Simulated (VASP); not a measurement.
# Ca (P-6m2) in VASP: single point with PBE

Aim: the single point of Ca with PBE.

Everything below comes from runs of VASP 6.6.1. Logs are shortened: lines on timing, memory, paths and dates and some standing lists are left out, and cuts for length are marked.

### 1 The cell of the first run

It takes space group P-6m2 (No. 187, hexagonal). Conventional cell: a = 4.151 Å, b = 4.151 Å, c = 13.111 Å, α = 90.00°, β = 90.00°, γ = 120.00°. Within 5.1 Å of Ca (site symmetry 3m) lie 12 Ca at 3.89 to 4.24 Å. Within 5.1 Å of Ca (site symmetry -6m2) lie 12 Ca at 3.89 to 4.15 Å. Ca (site symmetry -6m2) has 12 Ca at 4.15 to 4.24 Å within 5.4 Å.

### 2 Single point, PBE (strained and its atoms moved)

The input, INCAR:

```
SYSTEM = Ca
PREC = Accurate ; ENCUT = 530
EDIFF = 1E-6 ; ISMEAR = 0
SIGMA = 0.1 ; LREAL = .FALSE.
LASPH = .TRUE. ; NELM = 300
ALGO = All ; ISIF = 2
LWAVE = .FALSE. ; LCHARG = .TRUE.
GGA = PE ; LVHAR = .TRUE.
NBANDS = 28 ; GGA_COMPAT = .FALSE.
ISEARCH = 1 ; KPAR = 4
```

The input, KPOINTS:

```
Automatic mesh
0
G
  12 12 4
  0 0 0
```

The input, POSCAR:

```
Ca
1.0
    4.1506438801      0.0000000000      0.0000000000
   -2.0753219400      3.5945630422      0.0000000000
    0.0000000000      0.0000000000     13.1112374613
Ca
4
Direct
    0.0000000000      0.0000000000      0.0164834171
    0.3333333300      0.6666666700      0.2500000000
    0.0000000000      0.0000000000      0.4835165829
    0.6666666700      0.3333333300      0.7500000000
```

Potentials or basis: VASP PAW PBE potentials, release 64 (Ca_sv).

On the command line:

```bash
> cat potpaw_PBE.64/Ca_sv/POTCAR > POTCAR
> mpirun -np 4 vasp_std > vasp.out
```

OUTCAR:

```text
SYSTEM = Ca
   PREC = Accurate
   ENCUT = 530
   EDIFF = 1E-6
   ISMEAR = 0
   LREAL = .FALSE.
   LASPH = .TRUE.
   NELM = 300
   ISIF = 2
   GGA = PE

 ion  position               nearest neighbor table
   1  0.000  0.000  0.016-
   2  0.333  0.667  0.250-
   3  0.000  0.000  0.484-
   4  0.667  0.333  0.750-

  LATTYP: Found a hexagonal cell.
 ALAT       =     4.1506438801
 C/A-ratio  =     3.1588442276

  Lattice vectors:

 A1 = (   4.1506438801,   0.0000000000,   0.0000000000)
 A2 = (  -2.0753219400,   3.5945630422,   0.0000000000)
 A3 = (   0.0000000000,   0.0000000000,  13.1112374613)

Analysis of symmetry for initial positions (statically):
=====================================================================
 Subroutine PRICEL returns:
 Original cell was already a primitive cell.

 Routine SETGRP: Setting up the symmetry group for a
 hexagonal supercell.

 Subroutine GETGRP returns: Found 12 space group operations
 (whereof  6 operations were pure point group operations)
 out of a pool of 24 trial point group operations.

The static configuration has the point symmetry C_3v.
 The point group associated with its full space group is D_3h.

Analysis of symmetry for dynamics (positions and initial velocities):
=====================================================================
 Subroutine PRICEL returns:
 Original cell was already a primitive cell.

 Routine SETGRP: Setting up the symmetry group for a
 hexagonal supercell.

 Subroutine GETGRP returns: Found 12 space group operations
 (whereof  6 operations were pure point group operations)
 out of a pool of 24 trial point group operations.

The dynamic configuration has the point symmetry C_3v.
 The point group associated with its full space group is D_3h.

 Subroutine INISYM returns: Found 12 space group operations
 (whereof  6 operations are pure point group operations),
 and found     1 'primitive' translations

----------------------------------------------------------------------------------------

                                     Primitive cell

  volume of cell :     195.6164

  direct lattice vectors                    reciprocal lattice vectors
     4.150643880  0.000000000  0.000000000     0.240926475  0.139098965  0.000000000
    -2.075321940  3.594563042  0.000000000     0.000000000  0.278197931  0.000000000
     0.000000000  0.000000000 13.111237461     0.000000000  0.000000000  0.076270451

  length of vectors
     4.150643880  4.150643880 13.111237461     0.278197931  0.278197931  0.076270451

  position of ions in fractional coordinates (direct lattice)
     0.000000000  0.000000000  0.016483417
     0.333333330  0.666666670  0.250000000
     0.000000000  0.000000000  0.483516583
     0.666666670  0.333333330  0.750000000

  ion indices of the primitive-cell ions
   primitive index   ion index
                 1           1
                 2           2
                 3           3
                 4           4

----------------------------------------------------------------------------------------

 KPOINTS: Automatic mesh

Automatic generation of k-mesh.
 Grid dimensions read from file:
 generate k-points for:   12   12    4

 Generating k-lattice:

  Cartesian coordinates                     Fractional coordinates (reciprocal lattice)
     0.020077206  0.011591580  0.000000000     0.083333333  0.000000000  0.000000000
     0.000000000  0.023183161  0.000000000     0.000000000  0.083333333  0.000000000
     0.000000000  0.000000000  0.019067613     0.000000000  0.000000000  0.250000000

  Length of vectors
     0.023183161  0.023183161  0.019067613

  Shift w.r.t. Gamma in fractional coordinates (k-lattice)
     0.000000000  0.000000000  0.000000000

 Subroutine IBZKPT returns following result:
 ===========================================

 Found     57 irreducible k-points:

 Following reciprocal coordinates:
            Coordinates               Weight
  0.000000  0.000000  0.000000      1.000000
  0.083333 -0.000000  0.000000      6.000000
  0.166667 -0.000000  0.000000      6.000000
  0.250000 -0.000000  0.000000      6.000000
  0.333333 -0.000000  0.000000      6.000000
  0.416667 -0.000000  0.000000      6.000000
[... 16 lines left out ...]
  0.250000 -0.000000  0.250000     12.000000
  0.333333 -0.000000  0.250000     12.000000
 [... further k-points ...]
   k-points           NKPTS =     57   k-points in BZ     NKDIM =     57   number of bands    NBANDS=     28
   number of dos      NEDOS =    301   number of ions     NIONS =      4
   total plane-waves  NPLWV = 100352
   dimension x,y,z NGX =    32 NGY =   32 NGZ =   98
   dimension x,y,z NGXF=    64 NGYF=   64 NGZF=  196
   ions per type =               4
   NGX,Y,Z   is equivalent  to a cutoff of  12.82, 12.82, 12.43 a.u.
   NGXF,Y,Z  is equivalent  to a cutoff of  25.63, 25.63, 24.85 a.u.
 SYSTEM =  Ca
   PREC   = accura    normal or accurate (medium, high low for compatibility)
   ISTART =      0    job   : 0-new  1-cont  2-samecut
   ICHARG =      2    charge: 1-file 2-atom 10-const
   ISPIN  =      1    spin polarized calculation?
   LNONCOLLINEAR =      F non collinear calculations
   LSORBIT =      F    spin-orbit coupling
   LASPH  =      T    aspherical Exc in radial PAW
   ENCUT  =  530.0 eV  38.95 Ry    6.24 a.u.   7.79  7.79 24.61*2*pi/ulx,y,z
   NELM   =    300;   NELMIN=  2; NELMDL= -5     # of ELM steps
   EDIFF  = 0.1E-05   stopping-criterion for ELM
   LREAL  =      F    real-space projection
   EDIFFG = 0.1E-04   stopping-criterion for IOM
   NSW    =      0    number of steps for IOM
   IBRION =     -1    ionic relax: 0-MD 1-quasi-New 2-CG
   NFREE  =      0    steps in history (QN), initial steepest desc. (CG)
   ISIF   =      2    stress and relaxation
   ISYM   =      2    0-nonsym 1-usesym 2-fastsym
   POTIM  = 0.5000    time-step for ionic-motion
   TEBEG  =    0.0;   TEEND  =   0.0 temperature during run
   PSTRESS=    0.0 pullay stress
   NELECT =      40.0000    total number of electrons
   NUPDOWN=      -1.0000    fix difference up-down
   EMIN   =  10.00;   EMAX   =-10.00  energy-range for DOS
   EFERMI =   0.00;   METHOD = LEGACY
   ISMEAR =     0;   SIGMA  =   0.10  broadening in eV -4-tet -1-fermi 0-gaus
   EFERMI_NEDOS =   21; number of points for ismear=-14 and -15
   IALGO  =     58    algorithm
   IMIX   =      4    mixing-type and parameters
     AMIX     =   0.40;   BMIX     =  1.00
     AMIX_MAG =   1.60;   BMIX_MAG =  1.00
  volume/ion in A,a.u.               =      48.90       330.02
  Fermi-wavevector in a.u.,A,eV,Ry     =   0.964480  1.822602 12.656425  0.930221
  Thomas-Fermi vector in A             =   2.094115
   LORBIT       =      0    0 simple, 1 ext, 2 COOP (PROOUT), +10 PAW based schemes
   GGA     = PE    functional components
   LHFCALC =     F    Hartree Fock is set to
   AEXX    =    0.0000 exact exchange contribution
   IVDW    =     0    specifies the selected vdW correction
   LEPSILON=     F    determine dielectric tensor
   LRPA    =     F    only Hartree local field effects (RPA)
 non-spin polarized calculation
 Gauss-broadening in eV      SIGMA  =   0.10
  energy-cutoff  :      530.00
  volume of cell :      195.62
 maximum number of plane-waves:      5462
 NGX is ok and might be reduce to    32

 number of electron      39.9999998 magnetization

 Free energy of the ion-electron system (eV)
  ---------------------------------------------------
  ext. energy  EPLUGINS =         0.00000000
  ---------------------------------------------------
  free energy    TOTEN  =        -7.46565567 eV

  energy without entropy =       -7.43698469  energy(sigma->0) =       -7.45132018

 E-fermi :   1.4441     XC(G=0):  -7.2876

 val. band max:        1.4407817701   @ k =   0.4167  -0.0000   0.5000
 cond. band min:       1.4512830303   @ k =   0.2500  -0.0000   0.0000
 fundamental gap:      0.0105012603
 Fermi energy:         1.4440676491

 k-point     1 :       0.0000    0.0000    0.0000
  band No.  band energies     occupation
      1     -41.1145      2.00000
      2     -40.9402      2.00000
      3     -40.9401      2.00000
      4     -40.7637      2.00000
      5     -22.0851      2.00000
      6     -22.0481      2.00000
[... 20 lines left out ...]
     27       3.4342      0.00000
     28       3.7197      0.00000

 k-point     2 :       0.0833   -0.0000    0.0000
  band No.  band energies     occupation
      1     -41.1143      2.00000
      2     -40.9400      2.00000
      3     -40.9399      2.00000
      4     -40.7635      2.00000
      5     -22.0846      2.00000
      6     -22.0517      2.00000
[... 20 lines left out ...]
     27       3.4614      0.00000
     28       3.5888      0.00000

 k-point     3 :       0.1667   -0.0000    0.0000
  band No.  band energies     occupation
      1     -41.1136      2.00000
      2     -40.9393      2.00000
      3     -40.9392      2.00000
      4     -40.7628      2.00000
      5     -22.0831      2.00000
      6     -22.0613      2.00000
[... 20 lines left out ...]
     27       3.5565      0.00000
     28       3.6204      0.00000

 k-point     4 :       0.2500   -0.0000    0.0000
  band No.  band energies     occupation
      1     -41.1127      2.00000
      2     -40.9383      2.00000
      3     -40.9382      2.00000
      4     -40.7619      2.00000
      5     -22.0810      2.00000
      6     -22.0745      2.00000
[... 578 lines left out ...]
     27       3.5631      0.00000
     28       3.6300      0.00000

 k-point    23 :       0.2500   -0.0000    0.2500
  band No.  band energies     occupation
      1     -41.1127      2.00000
      2     -40.9383      2.00000
      3     -40.9382      2.00000
      4     -40.7619      2.00000
      5     -22.0810      2.00000
      6     -22.0745      2.00000
[... 20 lines left out ...]
     27       3.4620      0.00000
     28       3.5893      0.00000

 k-point    24 :       0.3333   -0.0000    0.2500
  band No.  band energies     occupation
      1     -41.1117      2.00000
      2     -40.9374      2.00000
      3     -40.9373      2.00000
      4     -40.7610      2.00000
      5     -22.0876      2.00000
      6     -22.0790      2.00000
[... 20 lines left out ...]
     27       3.2543      0.00000
     28       3.5215      0.00000

 [... further k-points ...]
[... 5 lines left out ...]
  --------------------------------------------------------------------------------------
  -------------------------------------------------------------------------------------
  Total       -2.5660001     -2.5660001     -1.3985535     -0.0000000     -0.0000000      0.0000000
  in kB      -21.0165774    -21.0165774    -11.4547178     -0.0000000     -0.0000000      0.0000000
  external PRESSURE =     -17.8292909 kB  Pullay stress =       0.0000000 kB

 VOLUME and BASIS-vectors are now :
 -----------------------------------------------------------------------------
  energy-cutoff  :      530.00
  volume of cell :      195.62
      direct lattice vectors                 reciprocal lattice vectors
     4.150643880  0.000000000  0.000000000     0.240926475  0.139098965  0.000000000
    -2.075321940  3.594563042  0.000000000     0.000000000  0.278197931  0.000000000
     0.000000000  0.000000000 13.111237461     0.000000000  0.000000000  0.076270451

 POSITION                                       TOTAL-FORCE (eV/Angst)
 -----------------------------------------------------------------------------------
      0.00000      0.00000      0.21612        -0.000000      0.000000     -0.300175
     -0.00000      2.39638      3.27781         0.000000     -0.000000     -0.000000
      0.00000      0.00000      6.33950        -0.000000      0.000000      0.300175
      2.07532      1.19819      9.83343         0.000000     -0.000000     -0.000000
 -----------------------------------------------------------------------------------
    total drift:                               -0.000000      0.000000      0.000000

  FREE ENERGIE OF THE ION-ELECTRON SYSTEM (eV)
  ---------------------------------------------------
  free  energy   TOTEN  =        -7.4656556672 eV

  energy  without entropy=       -7.4369840609  energy(sigma->0) =       -7.45131986
```

Run time: 2 min. Hardware: 4 MPI ranks of Intel Xeon Platinum 8375C at 2.90GHz (Ice Lake), shared host; peak memory 0.71 GiB.

What came out:

```yaml
Free_energy: -7.4657 eV
Pressure: -1.8 GPa
Largest_force: 0.300 eV/Å
Band_gap_on_the_k_mesh: zero (bands 20 and 21 overlap by 0.36 eV)
```

Forces on the atoms (eV/Å):
```
Ca   0.000  0.000 -0.300
Ca   0.000  0.000  0.000
Ca   0.000  0.000  0.300
Ca   0.000  0.000  0.000
```

Stress tensor (GPa, compression positive):
```
-2.10  0.00  0.00
 0.00 -2.10  0.00
 0.00  0.00 -1.15
```

Levels at points of the mesh, in eV from the Fermi level:
```
           k point  band 16  band 17  band 18  band 19  band 20  band 21  band 22  band 23  band 24  band 25
(0.00, 0.00, 0.00)   -23.15    -3.80    -2.84    -2.83    -0.86    -0.15     1.31     1.47     1.96     1.97
(0.50, 0.00, 0.00)   -23.17    -1.13    -0.89    -0.63    -0.52    -0.08    -0.04     0.47     0.51     1.06
(0.00, 0.00, 0.50)   -23.15    -3.63    -3.47    -1.86    -1.70     0.47     0.76     1.81     2.01     2.02
(0.50, 0.00, 0.50)   -23.17    -1.07    -0.92    -0.73    -0.60     0.04     0.11     0.44     0.46     0.97
```

Caveat: the cell differs from its parent crystal (strained and its atoms moved).
